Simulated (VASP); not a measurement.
# LaTlCl4 (P-4m2) in VASP: single point with PBE

Aim: the single point of LaTlCl4 with PBE.

Everything below comes from runs of VASP 6.6.1. Logs are shortened: lines on timing, memory, paths and dates and some standing lists are left out, and cuts for length are marked.

## Step 1: The cell of the first run

It takes space group P-4m2 (No. 115, tetragonal). The conventional cell has a = 5.281 Å, b = 5.281 Å, c = 6.720 Å, α = 90.00°, β = 90.00°, γ = 90.00°. La (site symmetry -4m2) has 8 Cl at 3.26 Å and 2 Tl at 3.36 Å within 4.3 Å. Within 4.4 Å of Tl (site symmetry -4m2) lie 2 La at 3.36 Å and 8 Cl at 3.55 Å. Within 3.6 Å of Cl (site symmetry m) lie 4 Cl at 2.63 to 3.35 Å and 2 La at 3.26 Å and 2 Tl at 3.55 Å.

The cell was generated, and may not be a known phase.

## Step 2: Single point, PBE

INCAR

```
  PREC = Accurate
  ENCUT = 500
  EDIFF = 1E-6
  ISMEAR = 0
  SIGMA = 0.15
  LREAL = False
  LASPH = True
  NELM = 200
  ALGO = Normal
  ISIF = 2
  LWAVE = False
  LCHARG = True
  GGA = PE
  LELF = True
  LVHAR = True
  NBANDS = 35
  GGA_COMPAT = False
  LMAXMIX = 6
```

KPOINTS

```
Automatic mesh
0
Gamma
  2 2 2
```

POSCAR

```
LaTlCl4
1.0
    5.2808714858      0.0000000000      0.0000000000
    0.0000000000      5.2808714858      0.0000000000
    0.0000000000      0.0000000000      6.7198167212
La Tl Cl
1 1 4
Direct
    0.5000000000      0.5000000000      0.5000000000
    0.5000000000      0.5000000000      0.0000000000
    0.7487724084      0.0000000000      0.7061700449
    0.2512275916      0.0000000000      0.7061700449
    0.0000000000      0.2512275916      0.2938299551
    0.0000000000      0.7487724084      0.2938299551
```

Potentials or basis: VASP PAW PBE potentials, release 64 (La, Tl_d, Cl).

Launch:

```sh
> cat potpaw_PBE.64/La/POTCAR potpaw_PBE.64/Tl_d/POTCAR potpaw_PBE.64/Cl/POTCAR > POTCAR
> mpirun -np 1 vasp_std > vasp.out
```

OUTCAR:

```text
PREC = Accurate
   ENCUT = 500
   EDIFF = 1E-6
   ISMEAR = 0
   LREAL = False
   LASPH = True
   NELM = 200
   ISIF = 2
   GGA = PE

 ion  position               nearest neighbor table
   1  0.500  0.500  0.500-   2 3.36   2 3.36
   2  0.500  0.500  0.000-   1 3.36   1 3.36
   3  0.749  0.000  0.706-   4 2.63   4 2.65
   4  0.251  0.000  0.706-   3 2.63   3 2.65
   5  0.000  0.251  0.294-   6 2.63   6 2.65
   6  0.000  0.749  0.294-   5 2.63   5 2.65

  LATTYP: Found a simple tetragonal cell.
 ALAT       =     5.2808714858
 C/A-ratio  =     1.2724825323

  Lattice vectors:

 A1 = (   5.2808714858,   0.0000000000,   0.0000000000)
 A2 = (   0.0000000000,   5.2808714858,   0.0000000000)
 A3 = (   0.0000000000,   0.0000000000,   6.7198167212)

Analysis of symmetry for initial positions (statically):
=====================================================================
 Subroutine PRICEL returns:
 Original cell was already a primitive cell.

 Routine SETGRP: Setting up the symmetry group for a
 simple tetragonal supercell.

 Subroutine GETGRP returns: Found  8 space group operations
 (whereof  8 operations were pure point group operations)
 out of a pool of 16 trial point group operations.

The static configuration has the point symmetry D_2d.

Analysis of symmetry for dynamics (positions and initial velocities):
=====================================================================
 Subroutine PRICEL returns:
 Original cell was already a primitive cell.

 Routine SETGRP: Setting up the symmetry group for a
 simple tetragonal supercell.

 Subroutine GETGRP returns: Found  8 space group operations
 (whereof  8 operations were pure point group operations)
 out of a pool of 16 trial point group operations.

The dynamic configuration has the point symmetry D_2d.

 Subroutine INISYM returns: Found  8 space group operations
 (whereof  8 operations are pure point group operations),
 and found     1 'primitive' translations

----------------------------------------------------------------------------------------

                                     Primitive cell

  volume of cell :     187.3996

  direct lattice vectors                    reciprocal lattice vectors
     5.280871486  0.000000000  0.000000000     0.189362684  0.000000000  0.000000000
     0.000000000  5.280871486  0.000000000     0.000000000  0.189362684  0.000000000
     0.000000000  0.000000000  6.719816721     0.000000000  0.000000000  0.148813582

  length of vectors
     5.280871486  5.280871486  6.719816721     0.189362684  0.189362684  0.148813582

  position of ions in fractional coordinates (direct lattice)
     0.500000000  0.500000000  0.500000000
     0.500000000  0.500000000  0.000000000
     0.748772408  0.000000000  0.706170045
     0.251227592  0.000000000  0.706170045
     0.000000000  0.251227592  0.293829955
     0.000000000  0.748772408  0.293829955

  ion indices of the primitive-cell ions
   primitive index   ion index
                 1           1
                 2           2
                 3           3
                 4           4
                 5           5
                 6           6

----------------------------------------------------------------------------------------

 KPOINTS: Automatic mesh

Automatic generation of k-mesh.
 Grid dimensions read from file:
 generate k-points for:    2    2    2

 Generating k-lattice:

  Cartesian coordinates                     Fractional coordinates (reciprocal lattice)
     0.094681342  0.000000000  0.000000000     0.500000000  0.000000000  0.000000000
     0.000000000  0.094681342  0.000000000     0.000000000  0.500000000  0.000000000
     0.000000000  0.000000000  0.074406791     0.000000000  0.000000000  0.500000000

  Length of vectors
     0.094681342  0.094681342  0.074406791

  Shift w.r.t. Gamma in fractional coordinates (k-lattice)
     0.000000000  0.000000000  0.000000000

 Subroutine IBZKPT returns following result:
 ===========================================

 Found      6 irreducible k-points:

 Following reciprocal coordinates:
            Coordinates               Weight
  0.000000  0.000000  0.000000      1.000000
  0.500000  0.000000  0.000000      2.000000
  0.500000  0.500000  0.000000      1.000000
  0.000000  0.000000  0.500000      1.000000
  0.500000  0.000000  0.500000      2.000000
  0.500000  0.500000  0.500000      1.000000
   k-points           NKPTS =      6   k-points in BZ     NKDIM =      6   number of bands    NBANDS=     35
   number of dos      NEDOS =    301   number of ions     NIONS =      6
   total plane-waves  NPLWV =  80000
   dimension x,y,z NGX =    40 NGY =   40 NGZ =   50
   dimension x,y,z NGXF=    80 NGYF=   80 NGZF=  100
   ions per type =               1   1   4
   NGX,Y,Z   is equivalent  to a cutoff of  12.59, 12.59, 12.37 a.u.
   NGXF,Y,Z  is equivalent  to a cutoff of  25.18, 25.18, 24.74 a.u.
 SYSTEM =  unknown system
   PREC   = accura    normal or accurate (medium, high low for compatibility)
   ISTART =      0    job   : 0-new  1-cont  2-samecut
   ICHARG =      2    charge: 1-file 2-atom 10-const
   ISPIN  =      1    spin polarized calculation?
   LNONCOLLINEAR =      F non collinear calculations
   LSORBIT =      F    spin-orbit coupling
   LASPH  =      T    aspherical Exc in radial PAW
   ENCUT  =  500.0 eV  36.75 Ry    6.06 a.u.   9.63  9.63 12.25*2*pi/ulx,y,z
   NELM   =    200;   NELMIN=  2; NELMDL= -5     # of ELM steps
   EDIFF  = 0.1E-05   stopping-criterion for ELM
   LREAL  =      F    real-space projection
   EDIFFG = 0.1E-04   stopping-criterion for IOM
   NSW    =      0    number of steps for IOM
   IBRION =     -1    ionic relax: 0-MD 1-quasi-New 2-CG
   NFREE  =      0    steps in history (QN), initial steepest desc. (CG)
   ISIF   =      2    stress and relaxation
   ISYM   =      2    0-nonsym 1-usesym 2-fastsym
   POTIM  = 0.5000    time-step for ionic-motion
   TEBEG  =    0.0;   TEEND  =   0.0 temperature during run
   PSTRESS=    0.0 pullay stress
   NELECT =      52.0000    total number of electrons
   NUPDOWN=      -1.0000    fix difference up-down
   EMIN   =  10.00;   EMAX   =-10.00  energy-range for DOS
   EFERMI =   0.00;   METHOD = LEGACY
   ISMEAR =     0;   SIGMA  =   0.15  broadening in eV -4-tet -1-fermi 0-gaus
   EFERMI_NEDOS =   21; number of points for ismear=-14 and -15
   IALGO  =     38    algorithm
   IMIX   =      4    mixing-type and parameters
     AMIX     =   0.40;   BMIX     =  1.00
     AMIX_MAG =   1.60;   BMIX_MAG =  1.00
  volume/ion in A,a.u.               =      31.23       210.77
  Fermi-wavevector in a.u.,A,eV,Ry     =   1.067791  2.017833 15.513069  1.140178
  Thomas-Fermi vector in A             =   2.203419
   LORBIT       =      0    0 simple, 1 ext, 2 COOP (PROOUT), +10 PAW based schemes
   GGA     = PE    functional components
   LHFCALC =     F    Hartree Fock is set to
   AEXX    =    0.0000 exact exchange contribution
   IVDW    =     0    specifies the selected vdW correction
   LEPSILON=     F    determine dielectric tensor
   LRPA    =     F    only Hartree local field effects (RPA)
 non-spin polarized calculation
 Gauss-broadening in eV      SIGMA  =   0.15
  energy-cutoff  :      500.00
  volume of cell :      187.40
 maximum number of plane-waves:      4805
 NGX is ok and might be reduce to    40

 number of electron      51.9999992 magnetization

 Free energy of the ion-electron system (eV)
  ---------------------------------------------------
  ext. energy  EPLUGINS =         0.00000000
  ---------------------------------------------------
  free energy    TOTEN  =       -20.19237814 eV

  energy without entropy =      -20.09728202  energy(sigma->0) =      -20.14483008

 E-fermi :   4.2709     XC(G=0):  -8.2033

 val. band max:        4.2670075432   @ k =   0.0000   0.0000   0.0000
 cond. band min:       4.2773761612   @ k =   0.0000   0.0000   0.5000
 fundamental gap:      0.0103686180
 Fermi energy:         4.2709167407

 k-point     1 :       0.0000    0.0000    0.0000
  band No.  band energies     occupation
      1     -30.1366      2.00000
      2     -13.8366      2.00000
      3     -13.8022      2.00000
      4     -13.8022      2.00000
      5     -12.5772      2.00000
      6     -12.1086      2.00000
[... 27 lines left out ...]
     34       5.1445      0.00000
     35       5.8050      0.00000

 k-point     2 :       0.5000    0.0000    0.0000
  band No.  band energies     occupation
      1     -30.1357      2.00000
      2     -13.9786      2.00000
      3     -13.7878      2.00000
      4     -13.7848      2.00000
      5     -12.2104      2.00000
      6     -11.6797      2.00000
[... 27 lines left out ...]
     34       4.9892      0.00000
     35       5.5257      0.00000

 k-point     3 :       0.5000    0.5000    0.0000
  band No.  band energies     occupation
      1     -30.1348      2.00000
      2     -13.9129      2.00000
      3     -13.9129      2.00000
      4     -13.7552      2.00000
      5     -11.7425      2.00000
      6     -11.5564      2.00000
[... 27 lines left out ...]
     34       5.8023      0.00000
     35       5.9664      0.00000

 k-point     4 :       0.0000    0.0000    0.5000
  band No.  band energies     occupation
      1     -30.1363      2.00000
      2     -13.8707      2.00000
      3     -13.8031      2.00000
      4     -13.8031      2.00000
      5     -12.5449      2.00000
      6     -12.1412      2.00000
[... 27 lines left out ...]
     34       4.8771      0.00000
     35       5.4198      0.00000

 k-point     5 :       0.5000    0.0000    0.5000
  band No.  band energies     occupation
      1     -30.1354      2.00000
      2     -13.9784      2.00000
      3     -13.8205      2.00000
      4     -13.7857      2.00000
      5     -12.2056      2.00000
      6     -11.6770      2.00000
[... 27 lines left out ...]
     34       4.8370      0.00000
     35       4.8422      0.00000

 k-point     6 :       0.5000    0.5000    0.5000
  band No.  band energies     occupation
      1     -30.1346      2.00000
      2     -13.9137      2.00000
      3     -13.9137      2.00000
      4     -13.7875      2.00000
      5     -11.7105      2.00000
      6     -11.5555      2.00000
[... 27 lines left out ...]
     34       4.8796      0.00000
     35       5.3404      0.00000

------------------------ aborting loop because EDIFF is reached ----------------------------------------

  FORCE on cell =-STRESS in cart. coord.  units (eV):
  Direction    XX          YY          ZZ          XY          YZ          ZX
  --------------------------------------------------------------------------------------
  -------------------------------------------------------------------------------------
  Total        0.1723497      0.1723497     -0.2245790      0.0000000      0.0000000     -0.0000000
  in kB        1.4735076      1.4735076     -1.9200436      0.0000000      0.0000000     -0.0000000
  external PRESSURE =       0.3423239 kB  Pullay stress =       0.0000000 kB

 VOLUME and BASIS-vectors are now :
 -----------------------------------------------------------------------------
  energy-cutoff  :      500.00
  volume of cell :      187.40
      direct lattice vectors                 reciprocal lattice vectors
     5.280871486  0.000000000  0.000000000     0.189362684  0.000000000  0.000000000
     0.000000000  5.280871486  0.000000000     0.000000000  0.189362684  0.000000000
     0.000000000  0.000000000  6.719816721     0.000000000  0.000000000  0.148813582

 POSITION                                       TOTAL-FORCE (eV/Angst)
 -----------------------------------------------------------------------------------
      2.64044      2.64044      3.35991         0.000000      0.000000     -0.000000
      2.64044      2.64044      0.00000        -0.000000      0.000000     -0.000000
      3.95417      0.00000      4.74533        -0.074221     -0.000000     -0.041621
      1.32670      0.00000      4.74533         0.074221      0.000000     -0.041621
      0.00000      1.32670      1.97448         0.000000      0.074221      0.041621
      0.00000      3.95417      1.97448         0.000000     -0.074221      0.041621
 -----------------------------------------------------------------------------------
    total drift:                                0.000000     -0.000000     -0.000000

  FREE ENERGIE OF THE ION-ELECTRON SYSTEM (eV)
  ---------------------------------------------------
  free  energy   TOTEN  =       -20.1923781417 eV

  energy  without entropy=      -20.0972820216  energy(sigma->0) =      -20.14483008
```

Wall time 67 s (1 thread of Intel Xeon 8481C, shared host); peak memory 0.29 GiB.

Results:

```yaml
Free_energy: -20.1924 eV
Pressure: 0.0 GPa
Largest_force: 0.085 eV/Å
Band_gap_on_the_k_mesh: zero (bands 26 and 27 overlap by 0.88 eV)
```

Forces on the atoms (eV/Å):
```
La   0.000  0.000  0.000
Tl   0.000  0.000  0.000
Cl  -0.074  0.000 -0.042
Cl   0.074  0.000 -0.042
Cl   0.000  0.074  0.042
Cl   0.000 -0.074  0.042
```

Levels at points of the mesh, in eV from the Fermi level:
```csv
k point,band 24,band 25,band 26,band 27,band 28,band 29
"(0.00, 0.00, 0.00)",-3.09,0.00,0.00,0.22,0.41,0.41
"(0.50, 0.00, 0.00)",-3.07,-2.95,0.01,0.17,0.34,0.39
"(0.50, 0.50, 0.00)",-3.64,-3.58,-2.66,0.18,0.44,0.44
"(0.00, 0.00, 0.50)",-2.97,-1.26,0.01,0.01,0.47,0.48
"(0.50, 0.00, 0.50)",-3.32,-2.84,-0.86,0.01,0.25,0.44
"(0.50, 0.50, 0.50)",-3.55,-3.55,-2.87,-0.86,0.39,0.39
```

Caveat: the k points lie up to 0.59 Å⁻¹ apart, too coarse for converged energies and pressures of a metal; spin-orbit coupling is left out, which moves the levels of the heavy elements.
